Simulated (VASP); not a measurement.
A run of VASP 6.6.1:

INCAR

```
ALGO = Normal ; EDIFF = 1E-6
ENCUT = 520 ; GGA = PE
ISIF = 2 ; ISMEAR = 0
ISPIN = 2 ; LASPH = True
LCHARG = True ; LELF = True
LORBIT = 11 ; LREAL = False
LVHAR = True ; LWAVE = False
MAGMOM = 0 0 0 1 1 1 ; NBANDS = 30
NELM = 150 ; PREC = Accurate
SIGMA = 0.1
```

Contents of KPOINTS:

```
k-points
0
Gamma
  6 6 6
```

File POSCAR:

```
Be2CdO3
1.0
    2.6181705959      1.5116014983      3.8150740891
   -2.6181705959      1.5116014983      3.8150740891
    0.0000000000     -3.0232029966      3.8150740891
Be Cd O
2 1 3
Direct
    0.8024548835      0.8024548835      0.8024548835
    0.1975451165      0.1975451165      0.1975451165
    0.0000000000      0.0000000000      0.0000000000
    1.0000000000      0.5000000000      0.0000000000
    0.5000000000      1.0000000000      0.0000000000
    1.0000000000      1.0000000000      0.5000000000
```

Potentials or basis: VASP PAW PBE potentials, release 64 (Be, Cd, O).

The run is started by

```sh
$ cat potpaw_PBE.64/Be/POTCAR potpaw_PBE.64/Cd/POTCAR potpaw_PBE.64/O/POTCAR > POTCAR
$ mpirun -np 1 vasp_std > vasp.out
```

Hardware: 1 thread of AMD EPYC 7571, on a shared host.

How long does it take, and how much memory?

Wall time 9 min on 1 thread of AMD EPYC 7571, with other jobs on the host, peak memory 0.29 GiB. Counts: scf iterations 16, k points 32.
